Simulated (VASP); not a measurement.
Write the native input for VASP 6.6.1 that does the following.

```
Task                   : relaxation of cell and atoms
Functional             : PBE
Potentials or basis    : VASP PAW PBE potentials, release 64 (Ge_d, P)
Cutoff                 : 600 eV
k mesh                 : 3 × 3 × 3
Occupations            : gaussian, width 0.2 eV
Spin                   : no spin polarisation
Dipole correction      : no
Further INCAR settings : ALGO = Normal; EDIFF = 1e-07; IBRION = 2; EDIFFG = -0.08; NSW = 36; ISIF = 3
```

The structure of Ge3P5 lies in POSCAR:

```
Ge3P5
1.0
    3.7600000000      2.1708370100      3.0700000000
   -3.7600000000      2.1708370100      3.0700000000
    0.0000000000     -4.3416740200      3.0700000000
Ge P
3 5
Direct
    0.0000010000      0.5000000000      0.5000000000
    0.5000000000      0.5000000000      0.0000010000
    0.5000000000      0.0000010000      0.5000000000
    0.0400000000      0.0400000000      0.0400000000
    0.2500000000      0.7500010000      0.2500000000
    0.7500010000      0.2500000000      0.2500000000
    0.2500000000      0.2500000000      0.7500010000
    0.7500000000      0.7500000000      0.7500000000
```

The input as run:

INCAR

```
SYSTEM = Ge3P5
PREC = Accurate ; ENCUT = 600
EDIFF = 1E-7 ; ISMEAR = 0
SIGMA = 0.2 ; LREAL = .FALSE.
LASPH = .TRUE. ; NELM = 80
ALGO = Normal ; ISIF = 3
LWAVE = .FALSE. ; LCHARG = .FALSE.
GGA = PE ; IBRION = 2
NSW = 36 ; EDIFFG = -0.08
```

KPOINTS

```
regular mesh
0
G
  3 3 3
  0 0 0
```

Potentials or basis: VASP PAW PBE potentials, release 64 (Ge_d, P).

Command:

```console
$ cat potpaw_PBE.64/Ge_d/POTCAR potpaw_PBE.64/P/POTCAR > POTCAR
$ mpirun -np 1 vasp_std > vasp.out
```

Results of the run:

- Relaxed volume: 22.45 Å³/atom
- Relaxed cell: a = 5.785 Å, b = 5.785 Å, c = 5.785 Å, α = 76.43°, β = 76.43°, γ = 76.43°
- Space group after relaxing (to 0.1 Å): R3m (No. 160)
- Energy gained by relaxing: 303.5 meV/atom
- Ionic steps: 28
- Pressure after relaxing: -0.1 GPa
- Largest force after relaxing: 0.052 eV/Å
- Band gap on the k mesh: zero (an odd number of electrons rules out a gap without spin polarisation)

Caveat: the k points lie up to 0.38 Å⁻¹ apart in the final cell, too coarse for converged energies and pressures of a metal; the volume moved by over 15 % at a fixed basis, so the end points are rough; an odd number of electrons without spin polarisation forces a metal; a magnetic or distorted state may lie lower; the relaxation stopped at a loose force limit of 0.08 eV/Å, so its end isn't a converged minimum.

Run time: 11 min on 1 thread of Intel(R) Xeon(R) 6975P-C (Granite Rapids) (shared host), peak memory 0.27 GiB.
